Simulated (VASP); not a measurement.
# Ga2BAs3 (P3m1) in VASP: a series of runs

Ga2BAs3 is run at these levels: PBE; tasks: relaxation of cell and atoms.

Everything below comes from runs of VASP 6.6.1. Logs are shortened: lines on timing, memory, paths and dates and some standing lists are left out, and cuts for length are marked.

**1. The cell of the first run**

It takes space group P3m1 (No. 156, trigonal). The conventional cell has a = 4.282 Å, b = 4.282 Å, c = 7.495 Å, α = 90.00°, β = 90.00°, γ = 120.00°. Within 3.8 Å of Ga (site symmetry 3m) lie 3 B at 2.88 Å and 9 As at 3.02 to 3.41 Å and 1 Ga at 3.47 Å. Within 4.1 Å of Ga (site symmetry 3m) lie 9 As at 2.98 to 3.37 Å and 3 B at 3.17 Å and 2 Ga at 3.47 to 4.03 Å. B (site symmetry 3m) has 4 As at 2.49 to 3.22 Å and 6 Ga at 2.88 to 3.17 Å within 3.3 Å. As (site symmetry 3m) has 3 B at 2.49 Å and 6 Ga at 2.98 to 3.06 Å and 1 As at 3.35 Å within 3.4 Å. Within 3.5 Å of As (site symmetry 3m) lie 4 As at 2.54 to 3.35 Å and 6 Ga at 2.99 to 3.41 Å. Within 3.4 Å of As (site symmetry 3m) lie 3 As at 2.54 Å and 6 Ga at 3.02 to 3.37 Å and 1 B at 3.22 Å.

The cell was generated, and may not be a known phase.

**2. Relaxation of cell and atoms, PBE**

Contents of INCAR:

```
SYSTEM = Ga2BAs3
  PREC = Accurate
  ENCUT = 500
  EDIFF = 1E-7
  ISMEAR = 0
  SIGMA = 0.2
  LREAL = .FALSE.
  LASPH = .TRUE.
  NELM = 120
  ALGO = Normal
  ISIF = 3
  LWAVE = .FALSE.
  LCHARG = .FALSE.
  GGA = PE
  IBRION = 2
  NSW = 36
  EDIFFG = -0.08
  GGA_COMPAT = .FALSE.
  NELMIN = 4
```

Contents of KPOINTS:

```
Automatic mesh
0
G
  4 4 2
  0 0 0
```

Contents of POSCAR:

```
Ga2BAs3
1.0
    4.2815022200      0.0000000000      0.0000000000
   -2.1407511100      3.7078896900      0.0000000000
    0.0000000000      0.0000000000      7.4948503400
Ga B As
2 1 3
Direct
    0.6666666700      0.3333333300      0.7739710200
    0.6666666700      0.3333333300      0.2363370100
    0.0000000000      0.0000000000      0.9713420300
    0.3333333300      0.6666666700      0.0148940000
    0.3333333300      0.6666666700      0.4613460000
    0.0000000000      0.0000000000      0.5421109800
```

Potentials or basis: VASP PAW PBE potentials, release 64 (Ga_d, B, As).

Run with:

```
> cat potpaw_PBE.64/Ga_d/POTCAR potpaw_PBE.64/B/POTCAR potpaw_PBE.64/As/POTCAR > POTCAR
> mpirun -np 1 vasp_std > vasp.out
```

OUTCAR:

```text
SYSTEM = Ga2BAs3
   PREC = Accurate
   ENCUT = 500
   EDIFF = 1E-7
   ISMEAR = 0
   LREAL = .FALSE.
   LASPH = .TRUE.
   NELM = 120
   ISIF = 3
   GGA = PE
   IBRION = 2
   NSW = 36
   EDIFFG = -0.08
   NELMIN = 4

 ion  position               nearest neighbor table
   1  0.667  0.333  0.774-
   2  0.667  0.333  0.236-
   3  0.000  0.000  0.971-   4 2.49   4 2.49   4 2.49
   4  0.333  0.667  0.015-   3 2.49   3 2.49   3 2.49
   5  0.333  0.667  0.461-   6 2.54   6 2.54   6 2.54
   6  0.000  0.000  0.542-   5 2.54   5 2.54   5 2.54

  LATTYP: Found a hexagonal cell.
 ALAT       =     4.2815022200
 C/A-ratio  =     1.7505188494

  Lattice vectors:

 A1 = (   4.2815022200,   0.0000000000,   0.0000000000)
 A2 = (  -2.1407511100,   3.7078896900,   0.0000000000)
 A3 = (   0.0000000000,   0.0000000000,   7.4948503400)

Analysis of symmetry for initial positions (statically):
=====================================================================
 Subroutine PRICEL returns:
 Original cell was already a primitive cell.

 Routine SETGRP: Setting up the symmetry group for a
 hexagonal supercell.

 Subroutine GETGRP returns: Found  6 space group operations
 (whereof  6 operations were pure point group operations)
 out of a pool of 24 trial point group operations.

The static configuration has the point symmetry C_3v.

Analysis of symmetry for dynamics (positions and initial velocities):
=====================================================================
 Subroutine PRICEL returns:
 Original cell was already a primitive cell.

 Routine SETGRP: Setting up the symmetry group for a
 hexagonal supercell.

 Subroutine GETGRP returns: Found  6 space group operations
 (whereof  6 operations were pure point group operations)
 out of a pool of 24 trial point group operations.

The dynamic configuration has the point symmetry C_3v.

 Subroutine INISYM returns: Found  6 space group operations
 (whereof  6 operations are pure point group operations),
 and found     1 'primitive' translations

----------------------------------------------------------------------------------------

                                     Primitive cell

  volume of cell :     118.9833

  direct lattice vectors                    reciprocal lattice vectors
     4.281502220  0.000000000  0.000000000     0.233562883  0.134847593  0.000000000
    -2.140751110  3.707889690  0.000000000     0.000000000  0.269695186  0.000000000
     0.000000000  0.000000000  7.494850340     0.000000000  0.000000000  0.133424946

  length of vectors
     4.281502220  4.281502221  7.494850340     0.269695186  0.269695186  0.133424946

  position of ions in fractional coordinates (direct lattice)
     0.666666670  0.333333330  0.773971020
     0.666666670  0.333333330  0.236337010
     0.000000000  0.000000000  0.971342030
     0.333333330  0.666666670  0.014894000
     0.333333330  0.666666670  0.461346000
     0.000000000  0.000000000  0.542110980

  ion indices of the primitive-cell ions
   primitive index   ion index
                 1           1
                 2           2
                 3           3
                 4           4
                 5           5
                 6           6

----------------------------------------------------------------------------------------

 KPOINTS: Automatic mesh

Automatic generation of k-mesh.
 Grid dimensions read from file:
 generate k-points for:    4    4    2

 Generating k-lattice:

  Cartesian coordinates                     Fractional coordinates (reciprocal lattice)
     0.058390721  0.033711898  0.000000000     0.250000000  0.000000000  0.000000000
     0.000000000  0.067423797  0.000000000     0.000000000  0.250000000  0.000000000
     0.000000000  0.000000000  0.066712473     0.000000000  0.000000000  0.500000000

  Length of vectors
     0.067423797  0.067423797  0.066712473

  Shift w.r.t. Gamma in fractional coordinates (k-lattice)
     0.000000000  0.000000000  0.000000000

 Subroutine IBZKPT returns following result:
 ===========================================

 Found      8 irreducible k-points:

 Following reciprocal coordinates:
            Coordinates               Weight
  0.000000  0.000000  0.000000      1.000000
  0.250000  0.000000  0.000000      6.000000
  0.500000  0.000000  0.000000      3.000000
  0.250000  0.250000  0.000000      6.000000
  0.000000  0.000000  0.500000      1.000000
  0.250000  0.000000  0.500000      6.000000
  0.500000  0.000000  0.500000      3.000000
  0.250000  0.250000  0.500000      6.000000
   k-points           NKPTS =      8   k-points in BZ     NKDIM =      8   number of bands    NBANDS=     26
   number of dos      NEDOS =    301   number of ions     NIONS =      6
   total plane-waves  NPLWV =  57344
   dimension x,y,z NGX =    32 NGY =   32 NGZ =   56
   dimension x,y,z NGXF=    64 NGYF=   64 NGZF=  112
   ions per type =               2   1   3
   NGX,Y,Z   is equivalent  to a cutoff of  12.43, 12.43, 12.42 a.u.
   NGXF,Y,Z  is equivalent  to a cutoff of  24.85, 24.85, 24.84 a.u.
 SYSTEM =  Ga2BAs3
   PREC   = accura    normal or accurate (medium, high low for compatibility)
   ISTART =      0    job   : 0-new  1-cont  2-samecut
   ICHARG =      2    charge: 1-file 2-atom 10-const
   ISPIN  =      1    spin polarized calculation?
   LNONCOLLINEAR =      F non collinear calculations
   LSORBIT =      F    spin-orbit coupling
   LASPH  =      T    aspherical Exc in radial PAW
   ENCUT  =  500.0 eV  36.75 Ry    6.06 a.u.   7.81  7.81 13.66*2*pi/ulx,y,z
   NELM   =    120;   NELMIN=  4; NELMDL= -5     # of ELM steps
   EDIFF  = 0.1E-06   stopping-criterion for ELM
   LREAL  =      F    real-space projection
   EDIFFG = -.8E-01   stopping-criterion for IOM
   NSW    =     36    number of steps for IOM
   IBRION =      2    ionic relax: 0-MD 1-quasi-New 2-CG
   NFREE  =      1    steps in history (QN), initial steepest desc. (CG)
   ISIF   =      3    stress and relaxation
   ISYM   =      2    0-nonsym 1-usesym 2-fastsym
   POTIM  = 0.5000    time-step for ionic-motion
   TEBEG  =    0.0;   TEEND  =   0.0 temperature during run
   PSTRESS=    0.0 pullay stress
   NELECT =      44.0000    total number of electrons
   NUPDOWN=      -1.0000    fix difference up-down
   EMIN   =  10.00;   EMAX   =-10.00  energy-range for DOS
   EFERMI =   0.00;   METHOD = LEGACY
   ISMEAR =     0;   SIGMA  =   0.20  broadening in eV -4-tet -1-fermi 0-gaus
   EFERMI_NEDOS =   21; number of points for ismear=-14 and -15
   IALGO  =     38    algorithm
   IMIX   =      4    mixing-type and parameters
     AMIX     =   0.40;   BMIX     =  1.00
     AMIX_MAG =   1.60;   BMIX_MAG =  1.00
  volume/ion in A,a.u.               =      19.83       133.82
  Fermi-wavevector in a.u.,A,eV,Ry     =   1.175070  2.220560 18.786782  1.380790
  Thomas-Fermi vector in A             =   2.311457
   LORBIT       =      0    0 simple, 1 ext, 2 COOP (PROOUT), +10 PAW based schemes
   GGA     = PE    functional components
   LHFCALC =     F    Hartree Fock is set to
   AEXX    =    0.0000 exact exchange contribution
   IVDW    =     0    specifies the selected vdW correction
   LEPSILON=     F    determine dielectric tensor
   LRPA    =     F    only Hartree local field effects (RPA)
 conjugate gradient relaxation of ions
 non-spin polarized calculation
 Gauss-broadening in eV      SIGMA  =   0.20
  energy-cutoff  :      500.00
  volume of cell :      118.98
 maximum number of plane-waves:      3045
 NGX is ok and might be reduce to    32

--------------------------------------- Ionic step        1  -------------------------------------------

 number of electron      44.0000002 magnetization

 Free energy of the ion-electron system (eV)
  ---------------------------------------------------
  ext. energy  EPLUGINS =         0.00000000
  ---------------------------------------------------
  free energy    TOTEN  =       -22.64565340 eV

  energy without entropy =      -22.57348340  energy(sigma->0) =      -22.60956840

------------------------ aborting loop because EDIFF is reached ----------------------------------------

  FORCE on cell =-STRESS in cart. coord.  units (eV):
  Direction    XX          YY          ZZ          XY          YZ          ZX
  --------------------------------------------------------------------------------------
  -------------------------------------------------------------------------------------
  Total       -2.4778067     -2.4778067      1.8457173     -0.0000000      0.0000000      0.0000000
  in kB      -33.3650722    -33.3650722     24.8536289     -0.0000000      0.0000000      0.0000000
  external PRESSURE =     -13.9588385 kB  Pullay stress =       0.0000000 kB
[... 101 lines left out ...]
  FREE ENERGIE OF THE ION-ELECTRON SYSTEM (eV)
  ---------------------------------------------------
  free  energy   TOTEN  =       -23.4516226846 eV

  energy  without entropy=      -23.4043165049  energy(sigma->0) =      -23.42796959

[... ionic steps 4 to 24 ...]

--------------------------------------- Ionic step       25  -------------------------------------------

 number of electron      44.0000029 magnetization

------------------------ aborting loop because EDIFF is reached ----------------------------------------

  FORCE on cell =-STRESS in cart. coord.  units (eV):
  Direction    XX          YY          ZZ          XY          YZ          ZX
  --------------------------------------------------------------------------------------
  -------------------------------------------------------------------------------------
  Total       -0.4759493     -0.4759493      0.4041350      0.0000000     -0.0000000     -0.0000000
  in kB       -6.8119358     -6.8119358      5.7841068      0.0000000     -0.0000000     -0.0000000
  external PRESSURE =      -2.6132549 kB  Pullay stress =       0.0000000 kB
[... 65 lines left out ...]
  energy  without entropy=      -24.7088932492  energy(sigma->0) =      -24.72753933

--------------------------------------- Ionic step       27  -------------------------------------------

 number of electron      44.0000037 magnetization

 Free energy of the ion-electron system (eV)
  ---------------------------------------------------
  ext. energy  EPLUGINS =         0.00000000
  ---------------------------------------------------
  free energy    TOTEN  =       -24.75013128 eV

  energy without entropy =      -24.71533148  energy(sigma->0) =      -24.73273138

 E-fermi :   5.3481     XC(G=0): -10.4200

 val. band max:        5.2331308476   @ k =   0.2500   0.2500   0.5000
 cond. band min:       5.4675325878   @ k =   0.5000   0.0000   0.5000
 fundamental gap:      0.2344017402
 Fermi energy:         5.3480606748

 k-point     1 :       0.0000    0.0000    0.0000
  band No.  band energies     occupation
      1      -9.6434      2.00000
      2      -9.6036      2.00000
      3      -9.6036      2.00000
      4      -9.5860      2.00000
      5      -9.5860      2.00000
      6      -9.4878      2.00000
[... 254 lines left out ...]
  FREE ENERGIE OF THE ION-ELECTRON SYSTEM (eV)
  ---------------------------------------------------
  free  energy   TOTEN  =       -24.7501312767 eV

  energy  without entropy=      -24.7153314750  energy(sigma->0) =      -24.73273138

 reached required accuracy - stopping structural energy minimisation
```

Wall time 12 min (1 thread of Intel Xeon (Emerald Rapids), shared host); peak memory 0.25 GiB.

What came out:

```yaml
Free_energy: -24.7501 eV
Relaxed_volume: 18.50 Å³/atom
Relaxed_cell: a = 3.541 Å, b = 3.541 Å, c = 10.226 Å, α = 90.00°, β = 90.00°, γ = 120.00°
Space_group_after_relaxing_to_0.1_Å: P3m1 (No. 156)
Energy_gained_by_relaxing: 350.7 meV/atom
Ionic_steps: 27
Pressure_after_relaxing: -0.3 GPa
Largest_force_after_relaxing: 0.074 eV/Å
Band_gap_on_the_k_mesh: zero (bands 22 and 23 overlap by 2.58 eV)
```

Forces in eV/Å, atoms in the order of the input:
```
Ga   0.000  0.000 -0.074
Ga   0.000  0.000  0.054
B    0.000  0.000  0.051
As   0.000  0.000 -0.028
As   0.000  0.000  0.035
As   0.000  0.000 -0.039
```

Step by step:
```
step  energy change (eV)  largest force (eV/Å)  pressure (GPa)  volume (Å³)
   1              0.0000                0.8419           -1.40       118.98
   2             -0.1827                1.1717           -0.35       115.99
   3             -0.8060                1.6830            3.36       106.76
   4             -0.2333                1.3705           26.07        87.62
   5             -1.0328                1.4386           11.73        97.88
   6             -1.0680                1.4980            9.84        99.47
   7             -1.1126                1.3784            9.95        99.38
   8             -1.2236                1.0617            9.93        99.07
   9             -1.3579                1.0666            9.65        98.29
  10             -1.1510                1.3573           11.79        96.06
  11             -1.3754                0.9485            9.67        97.74
  12             -1.4967                0.8720            7.45        99.64
  13             -1.7112                0.7559            1.82       105.48
  14             -1.6158                1.0777           -5.21       117.82
  15             -1.7475                0.8648           -1.30       109.89
  16             -1.7481                0.8514           -0.97       109.37
  17             -1.7756                0.8017           -0.89       109.34
  18             -1.8492                0.6307           -0.53       109.24
  19             -1.9554                0.3430            0.48       109.01
  20             -1.9604                1.4327            3.37       108.41
  21             -2.0016                0.4689            1.60       108.78
  22             -2.0053                0.7340            2.12       108.67
  23             -2.0408                0.7067            1.38       109.77
  24             -2.0697                0.6420            0.04       111.96
  25             -2.0871                0.3989           -0.26       111.94
  26             -2.1005                0.0999           -0.79       111.91
  27             -2.1045                0.0739           -0.26       111.02
```

Final structure:
```
Ga B As
1.0
     3.54061    0.00000    0.00000
    -1.77030    3.06625    0.00000
     0.00000    0.00000   10.22618
Ga B As
2 1 3
Direct
  0.66667 0.33333 0.80284
  0.66667 0.33333 0.23026
  0.00000 0.00000 0.93393
  0.33333 0.66667 0.02502
  0.33333 0.66667 0.43143
  0.00000 0.00000 0.57652
```

Levels at points of the mesh, in eV from the Fermi level:
| k point | band 18 | band 19 | band 20 | band 21 | band 22 | band 23 | band 24 | band 25 | band 26 |
| --- | --- | --- | --- | --- | --- | --- | --- | --- | --- |
| (0.00, 0.00, 0.00) | -0.86 | -0.86 | -0.53 | -0.53 | 2.07 | 2.09 | 2.09 | 2.72 | 2.72 |
| (0.50, 0.00, 0.00) | -3.51 | -3.07 | -2.76 | -2.55 | -2.01 | 0.41 | 1.53 | 1.66 | 2.06 |
| (0.00, 0.00, 0.50) | -0.85 | -0.54 | -0.54 | 1.21 | 1.49 | 2.32 | 2.32 | 2.43 | 2.43 |
| (0.50, 0.00, 0.50) | -4.53 | -3.03 | -2.60 | -1.46 | -0.58 | -0.51 | 0.12 | 2.17 | 2.35 |

Caveat: the k points lie up to 0.51 Å⁻¹ apart in the final cell, too coarse for converged energies and pressures of a metal; a cell axis changed by over 15 % at a fixed basis, so the end point is rough; the relaxation stopped at a loose force limit of 0.08 eV/Å, so its end isn't a converged minimum.

**3. Relaxation of cell and atoms, PBE**

This run uses another cell than the first one, of 18.49 Å³/atom.

Contents of INCAR:

```
SYSTEM = Ga2BAs3
PREC = Accurate
ENCUT = 500
EDIFF = 1E-7
ISMEAR = 0
SIGMA = 0.2
LREAL = .FALSE.
LASPH = .TRUE.
NELM = 120
ALGO = Normal
ISIF = 3
LWAVE = .FALSE.
LCHARG = .FALSE.
GGA = PE
IBRION = 2
NSW = 36
EDIFFG = -0.08
GGA_COMPAT = .FALSE.
NELMIN = 4
```

Contents of KPOINTS:

```
regular mesh
0
G
  5 5 2
  0 0 0
```

Contents of POSCAR:

```
Ga2BAs3
1.0
    3.7400000000      0.0000000000      0.0000000000
   -1.8700000000      3.2389350100      0.0000000000
    0.0000000000      0.0000000000      9.1600000000
Ga B As
2 1 3
Direct
    0.6666666700      0.3333333300      0.3333000000
    0.3333333300      0.6666666700      0.0000000000
    0.0000000000      0.0000000000      0.6667000000
    0.3333333300      0.6666666700      0.2500000000
    0.0000000000      0.0000000000      0.9167000000
    0.6666666700      0.3333333300      0.5833000000
```

Potentials or basis: VASP PAW PBE potentials, release 64 (Ga_d, B, As).

Run with:

```
> cat potpaw_PBE.64/Ga_d/POTCAR potpaw_PBE.64/B/POTCAR potpaw_PBE.64/As/POTCAR > POTCAR
> mpirun -np 1 vasp_std > vasp.out
```

Wall time 6.9 min (1 thread of Intel Xeon 8481C, shared host); peak memory 0.24 GiB.

Results (log left out):

```yaml
Free_energy: -26.7507 eV
Relaxed_volume: 20.48 Å³/atom
Relaxed_cell: a = 3.866 Å, b = 3.866 Å, c = 9.495 Å, α = 90.00°, β = 90.00°, γ = 120.00°
Space_group_after_relaxing_to_0.1_Å: P3m1 (No. 156)
Energy_gained_by_relaxing: 178.6 meV/atom
Ionic_steps: 8
Pressure_after_relaxing: -0.2 GPa
Largest_force_after_relaxing: 0.048 eV/Å
Band_gap_on_the_k_mesh: zero (filled and empty bands touch)
```

Forces on the atoms (eV/Å):
```
Ga   0.000  0.000 -0.048
Ga   0.000  0.000  0.018
B    0.000  0.000  0.018
As   0.000  0.000  0.003
As   0.000  0.000 -0.008
As   0.000  0.000  0.018
```

Stress tensor (GPa, compression positive):
```
-0.28  0.00  0.00
 0.00 -0.28  0.00
 0.00  0.00 -0.05
```

The path:
```csv
step,energy change (eV),largest force (eV/Å),pressure (GPa),volume (Å³)
1,0.0000,3.1526,11.47,110.96
2,-0.7362,0.8017,-5.09,133.60
3,-0.8241,1.2723,-2.14,127.10
4,-0.9914,0.6039,-0.98,124.52
5,-1.0322,0.5928,0.27,122.56
6,-1.0671,0.2614,0.29,122.22
7,-1.0672,0.2661,0.30,122.21
8,-1.0714,0.0484,-0.20,122.91
```

Final structure:
```
Ga B As
1.0
     3.86619    0.00000    0.00000
    -1.93309    3.34822    0.00000
     0.00000    0.00000    9.49487
Ga B As
2 1 3
Direct
  0.66667 0.33333 0.34567
  0.33333 0.66667 0.98839
  0.00000 0.00000 0.67157
  0.33333 0.66667 0.24750
  0.00000 0.00000 0.89100
  0.66667 0.33333 0.60587
```

Levels at points of the mesh, in eV from the Fermi level:
| k point | band 19 | band 20 | band 21 | band 22 | band 23 | band 24 | band 25 | band 26 |
| --- | --- | --- | --- | --- | --- | --- | --- | --- |
| (0.00, 0.00, 0.00) | -0.80 | -0.57 | -0.03 | -0.01 | -0.01 | 1.11 | 1.83 | 2.79 |
| (0.00, 0.00, 0.50) | -0.56 | -0.56 | -0.32 | -0.32 | 0.05 | 1.79 | 2.27 | 3.00 |

Caveat: the k points lie up to 0.38 Å⁻¹ apart in the final cell; semilocal functionals underestimate gaps, and a narrow one can read as zero; the relaxation stopped at a loose force limit of 0.08 eV/Å, so its end isn't a converged minimum.

The gap in the log of VASP goes by the Fermi energy; the results here count the filled bands.